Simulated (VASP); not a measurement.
# CdInS2 (P-3m1) in VASP: single point with PBE

Aim: the single point of CdInS2 with PBE.

All numbers are computed with VASP 6.6.1; they aren't measurements. Logs are shortened: lines on timing, memory, paths and dates and some standing lists are left out, and cuts for length are marked.

## Step 1: The cell of the first run

Symmetry: P-3m1, No. 164, trigonal system. Conventional cell: a = 3.869 Å, b = 3.869 Å, c = 6.811 Å, α = 90.00°, β = 90.00°, γ = 120.00°. Within 3.7 Å of Cd (site symmetry -3m) lie 6 S at 2.79 Å and 2 In at 3.41 Å. In (site symmetry -3m) has 6 S at 2.83 Å and 2 Cd at 3.41 Å within 3.7 Å. S (site symmetry 3m) has 3 Cd at 2.79 Å and 3 In at 2.83 Å within 3.7 Å.

## Step 2: Single point, PBE

INCAR

```
ALGO = Normal
EDIFF = 1E-6
ENCUT = 500
GGA = PE
GGA_COMPAT = F
ISIF = 2
ISMEAR = 0
LASPH = T
LCHARG = F
LREAL = F
LWAVE = F
NBANDS = 26
NELM = 120
PREC = Accurate
SIGMA = 0.1
```

KPOINTS

```
k-points
0
Gamma
  6 6 4
```

POSCAR

```
CdInS2
1.0
    3.8694961422      0.0000000000      0.0000000000
   -1.9347480711      3.3510819590      0.0000000000
    0.0000000000      0.0000000000      6.8105290000
Cd In S
1 1 2
Direct
    0.0000000000      0.0000000000      0.0000000000
    0.0000000000      0.0000000000      0.5000000000
    0.6666666700      0.3333333300      0.7550490000
    0.3333333300      0.6666666700      0.2449510000
```

Potentials or basis: VASP PAW PBE potentials, release 64 (Cd, In_d, S).

On the command line:

```console
> cat potpaw_PBE.64/Cd/POTCAR potpaw_PBE.64/In_d/POTCAR potpaw_PBE.64/S/POTCAR > POTCAR
> mpirun -np 1 vasp_std > vasp.out
```

OUTCAR:

```text
EDIFF = 1E-6
   ENCUT = 500
   GGA = PE
   ISIF = 2
   ISMEAR = 0
   LASPH = T
   LREAL = F
   NELM = 120
   PREC = Accurate

 ion  position               nearest neighbor table
   1  0.000  0.000  0.000-   3 2.79   4 2.79   3 2.79   4 2.79   3 2.79   4 2.79   2 3.41   2 3.41

   2  0.000  0.000  0.500-   3 2.83   4 2.83   3 2.83   4 2.83   3 2.83   4 2.83   1 3.41   1 3.41

   3  0.667  0.333  0.755-   1 2.79   1 2.79   1 2.79   2 2.83   2 2.83   2 2.83
   4  0.333  0.667  0.245-   1 2.79   1 2.79   1 2.79   2 2.83   2 2.83   2 2.83

  LATTYP: Found a hexagonal cell.
 ALAT       =     3.8694961422
 C/A-ratio  =     1.7600557669

  Lattice vectors:

 A1 = (   3.8694961422,   0.0000000000,   0.0000000000)
 A2 = (  -1.9347480711,   3.3510819590,   0.0000000000)
 A3 = (   0.0000000000,   0.0000000000,   6.8105290000)

Analysis of symmetry for initial positions (statically):
=====================================================================
 Subroutine PRICEL returns:
 Original cell was already a primitive cell.

 Routine SETGRP: Setting up the symmetry group for a
 hexagonal supercell.

 Subroutine GETGRP returns: Found 12 space group operations
 (whereof 12 operations were pure point group operations)
 out of a pool of 24 trial point group operations.

The static configuration has the point symmetry D_3d.

Analysis of symmetry for dynamics (positions and initial velocities):
=====================================================================
 Subroutine PRICEL returns:
 Original cell was already a primitive cell.

 Routine SETGRP: Setting up the symmetry group for a
 hexagonal supercell.

 Subroutine GETGRP returns: Found 12 space group operations
 (whereof 12 operations were pure point group operations)
 out of a pool of 24 trial point group operations.

The dynamic configuration has the point symmetry D_3d.

 Subroutine INISYM returns: Found 12 space group operations
 (whereof 12 operations are pure point group operations),
 and found     1 'primitive' translations

----------------------------------------------------------------------------------------

                                     Primitive cell

  volume of cell :      88.3121

  direct lattice vectors                    reciprocal lattice vectors
     3.869496142  0.000000000  0.000000000     0.258431580  0.149205542  0.000000000
    -1.934748071  3.351081959  0.000000000     0.000000000  0.298411084  0.000000000
     0.000000000  0.000000000  6.810529000     0.000000000  0.000000000  0.146831472

  length of vectors
     3.869496142  3.869496142  6.810529000     0.298411084  0.298411084  0.146831472

  position of ions in fractional coordinates (direct lattice)
     0.000000000  0.000000000  0.000000000
     0.000000000  0.000000000  0.500000000
     0.666666670  0.333333330  0.755049000
     0.333333330  0.666666670  0.244951000

  ion indices of the primitive-cell ions
   primitive index   ion index
                 1           1
                 2           2
                 3           3
                 4           4

----------------------------------------------------------------------------------------

 KPOINTS: k-points

Automatic generation of k-mesh.
 Grid dimensions read from file:
 generate k-points for:    6    6    4

 Generating k-lattice:

  Cartesian coordinates                     Fractional coordinates (reciprocal lattice)
     0.043071930  0.024867590  0.000000000     0.166666667  0.000000000  0.000000000
     0.000000000  0.049735181  0.000000000     0.000000000  0.166666667  0.000000000
     0.000000000  0.000000000  0.036707868     0.000000000  0.000000000  0.250000000

  Length of vectors
     0.049735181  0.049735181  0.036707868

  Shift w.r.t. Gamma in fractional coordinates (k-lattice)
     0.000000000  0.000000000  0.000000000

 Subroutine IBZKPT returns following result:
 ===========================================

 Found     24 irreducible k-points:

 Following reciprocal coordinates:
            Coordinates               Weight
  0.000000  0.000000  0.000000      1.000000
  0.166667  0.000000  0.000000      6.000000
  0.333333  0.000000  0.000000      6.000000
  0.500000  0.000000  0.000000      3.000000
  0.166667  0.166667  0.000000      6.000000
  0.333333  0.166667  0.000000     12.000000
[... 16 lines left out ...]
  0.333333  0.166667  0.500000     12.000000
  0.333333  0.333333  0.500000      2.000000
   k-points           NKPTS =     24   k-points in BZ     NKDIM =     24   number of bands    NBANDS=     26
   number of dos      NEDOS =    301   number of ions     NIONS =      4
   total plane-waves  NPLWV =  39200
   dimension x,y,z NGX =    28 NGY =   28 NGZ =   50
   dimension x,y,z NGXF=    56 NGYF=   56 NGZF=  100
   ions per type =               1   1   2
   NGX,Y,Z   is equivalent  to a cutoff of  12.03, 12.03, 12.21 a.u.
   NGXF,Y,Z  is equivalent  to a cutoff of  24.06, 24.06, 24.41 a.u.
 SYSTEM =  unknown system
   PREC   = accura    normal or accurate (medium, high low for compatibility)
   ISTART =      0    job   : 0-new  1-cont  2-samecut
   ICHARG =      2    charge: 1-file 2-atom 10-const
   ISPIN  =      1    spin polarized calculation?
   LNONCOLLINEAR =      F non collinear calculations
   LSORBIT =      F    spin-orbit coupling
   LASPH  =      T    aspherical Exc in radial PAW
   ENCUT  =  500.0 eV  36.75 Ry    6.06 a.u.   7.05  7.05 12.42*2*pi/ulx,y,z
   NELM   =    120;   NELMIN=  2; NELMDL= -5     # of ELM steps
   EDIFF  = 0.1E-05   stopping-criterion for ELM
   LREAL  =      F    real-space projection
   EDIFFG = 0.1E-04   stopping-criterion for IOM
   NSW    =      0    number of steps for IOM
   IBRION =     -1    ionic relax: 0-MD 1-quasi-New 2-CG
   NFREE  =      0    steps in history (QN), initial steepest desc. (CG)
   ISIF   =      2    stress and relaxation
   ISYM   =      2    0-nonsym 1-usesym 2-fastsym
   POTIM  = 0.5000    time-step for ionic-motion
   TEBEG  =    0.0;   TEEND  =   0.0 temperature during run
   PSTRESS=    0.0 pullay stress
   NELECT =      37.0000    total number of electrons
   NUPDOWN=      -1.0000    fix difference up-down
   EMIN   =  10.00;   EMAX   =-10.00  energy-range for DOS
   EFERMI =   0.00;   METHOD = LEGACY
   ISMEAR =     0;   SIGMA  =   0.10  broadening in eV -4-tet -1-fermi 0-gaus
   EFERMI_NEDOS =   21; number of points for ismear=-14 and -15
   IALGO  =     38    algorithm
   IMIX   =      4    mixing-type and parameters
     AMIX     =   0.40;   BMIX     =  1.00
     AMIX_MAG =   1.60;   BMIX_MAG =  1.00
  volume/ion in A,a.u.               =      22.08       148.99
  Fermi-wavevector in a.u.,A,eV,Ry     =   1.224998  2.314910 20.417169  1.500620
  Thomas-Fermi vector in A             =   2.360052
   LORBIT       =      0    0 simple, 1 ext, 2 COOP (PROOUT), +10 PAW based schemes
   GGA     = PE    functional components
   LHFCALC =     F    Hartree Fock is set to
   AEXX    =    0.0000 exact exchange contribution
   IVDW    =     0    specifies the selected vdW correction
   LEPSILON=     F    determine dielectric tensor
   LRPA    =     F    only Hartree local field effects (RPA)
 non-spin polarized calculation
 Gauss-broadening in eV      SIGMA  =   0.10
  energy-cutoff  :      500.00
  volume of cell :       88.31
 maximum number of plane-waves:      2275
   NGX = 15   NGY = 15   NGZ = 25

 number of electron      36.9999986 magnetization

 Free energy of the ion-electron system (eV)
  ---------------------------------------------------
  ext. energy  EPLUGINS =         0.00000000
  ---------------------------------------------------
  free energy    TOTEN  =       -13.08651595 eV

  energy without entropy =      -13.07912501  energy(sigma->0) =      -13.08282048

 E-fermi :   5.2661     XC(G=0): -10.0670

 val. band max:        5.2106412445   @ k =   0.5000   0.0000   0.0000
 cond. band min:       5.3166075470   @ k =   0.3333   0.0000   0.5000
 fundamental gap:      0.1059663026
 Fermi energy:         5.2660555552

 k-point     1 :       0.0000    0.0000    0.0000
  band No.  band energies     occupation
      1      -9.4484      2.00000
      2      -9.4457      2.00000
      3      -9.4457      2.00000
      4      -9.3774      2.00000
      5      -9.3774      2.00000
      6      -8.6869      2.00000
[... 18 lines left out ...]
     25      12.2486      0.00000
     26      12.2486      0.00000

 k-point     2 :       0.1667    0.0000    0.0000
  band No.  band energies     occupation
      1      -9.5163      2.00000
      2      -9.4345      2.00000
      3      -9.4270      2.00000
      4      -9.3990      2.00000
      5      -9.3766      2.00000
      6      -8.4826      2.00000
[... 18 lines left out ...]
     25      11.6012      0.00000
     26      11.6285      0.00000

 k-point     3 :       0.3333    0.0000    0.0000
  band No.  band energies     occupation
      1      -9.6552      2.00000
      2      -9.4329      2.00000
      3      -9.4121      2.00000
      4      -9.3891      2.00000
      5      -9.3520      2.00000
      6      -7.9745      2.00000
[... 18 lines left out ...]
     25      11.4042      0.00000
     26      12.9559      0.00000

 k-point     4 :       0.5000    0.0000    0.0000
  band No.  band energies     occupation
      1      -9.7157      2.00000
      2      -9.4407      2.00000
      3      -9.4135      2.00000
      4      -9.3742      2.00000
      5      -9.3304      2.00000
      6      -7.6170      2.00000
[... 18 lines left out ...]
     25      11.2247      0.00000
     26      13.8714      0.00000
[... 496 lines left out ...]
      1      -9.6072      2.00000
      2      -9.4396      2.00000
      3      -9.4090      2.00000
      4      -9.4085      2.00000
      5      -9.3622      2.00000
      6      -7.9280      2.00000
[... 18 lines left out ...]
     25      11.3467      0.00000
     26      11.9280      0.00000

 k-point    23 :       0.3333    0.1667    0.5000
  band No.  band energies     occupation
      1      -9.6658      2.00000
      2      -9.4686      2.00000
      3      -9.4190      2.00000
      4      -9.3791      2.00000
      5      -9.3487      2.00000
      6      -7.6303      2.00000
[... 18 lines left out ...]
     25      12.1200      0.00000
     26      12.2468      0.00000

 k-point    24 :       0.3333    0.3333    0.5000
  band No.  band energies     occupation
      1      -9.5854      2.00000
      2      -9.5854      2.00000
      3      -9.3802      2.00000
      4      -9.3802      2.00000
      5      -9.3780      2.00000
      6      -7.3311      2.00000
[... 18 lines left out ...]
     25      12.1333      0.00000
     26      12.1333      0.00000

------------------------ aborting loop because EDIFF is reached ----------------------------------------

  FORCE on cell =-STRESS in cart. coord.  units (eV):
  Direction    XX          YY          ZZ          XY          YZ          ZX
  --------------------------------------------------------------------------------------
  -------------------------------------------------------------------------------------
  Total        0.1438428      0.1438428      0.1151738      0.0000000     -0.0000000      0.0000000
  in kB        2.6096259      2.6096259      2.0895075      0.0000000     -0.0000000      0.0000000
  external PRESSURE =       2.4362531 kB  Pullay stress =       0.0000000 kB

 VOLUME and BASIS-vectors are now :
 -----------------------------------------------------------------------------
  energy-cutoff  :      500.00
  volume of cell :       88.31
      direct lattice vectors                 reciprocal lattice vectors
     3.869496142  0.000000000  0.000000000     0.258431580  0.149205542  0.000000000
    -1.934748071  3.351081959  0.000000000     0.000000000  0.298411084  0.000000000
     0.000000000  0.000000000  6.810529000     0.000000000  0.000000000  0.146831472

 POSITION                                       TOTAL-FORCE (eV/Angst)
 -----------------------------------------------------------------------------------
      0.00000      0.00000      0.00000         0.000000      0.000000      0.000000
      0.00000      0.00000      3.40526         0.000000      0.000000      0.000000
      1.93475      1.11703      5.14228        -0.000000      0.000000      0.049822
     -0.00000      2.23405      1.66825        -0.000000     -0.000000     -0.049822
 -----------------------------------------------------------------------------------
    total drift:                               -0.000000     -0.000000      0.000000

  FREE ENERGIE OF THE ION-ELECTRON SYSTEM (eV)
  ---------------------------------------------------
  free  energy   TOTEN  =       -13.0865159503 eV

  energy  without entropy=      -13.0791250088  energy(sigma->0) =      -13.08282048
```

Run time: 43 s. Hardware: 1 thread of Intel Xeon 8481C, shared host; peak memory 0.22 GiB.

Results:

```yaml
Free_energy: -13.0865 eV
Pressure: 0.2 GPa
Largest_force: 0.050 eV/Å
Band_gap_on_the_k_mesh: zero (an odd number of electrons rules out a gap without spin polarisation)
```

Forces on the atoms (eV/Å):
```
Cd   0.000  0.000  0.000
In   0.000  0.000  0.000
S    0.000  0.000  0.050
S    0.000  0.000 -0.050
```

Levels at points of the mesh, in eV from the Fermi level:
| k point | band 15 | band 16 | band 17 | band 18 | band 19 | band 20 | band 21 | band 22 |
| --- | --- | --- | --- | --- | --- | --- | --- | --- |
| (0.00, 0.00, 0.00) | -2.06 | -2.06 | -1.87 | -1.56 | -1.56 | 1.85 | 4.40 | 4.86 |
| (0.50, 0.00, 0.00) | -4.47 | -3.48 | -3.27 | -1.70 | -0.06 | 1.85 | 1.91 | 3.85 |
| (0.00, 0.00, 0.50) | -1.87 | -1.87 | -1.72 | -1.72 | 0.57 | 1.14 | 4.55 | 4.91 |
| (0.50, 0.00, 0.50) | -3.06 | -2.97 | -2.63 | -2.55 | -0.78 | 0.32 | 3.85 | 4.02 |

Caveat: spin-orbit coupling is left out, which moves the levels of the heavy elements; an odd number of electrons without spin polarisation forces a metal; a magnetic or distorted state may lie lower.

The gap in the log of VASP goes by the Fermi energy; the results here count the filled bands.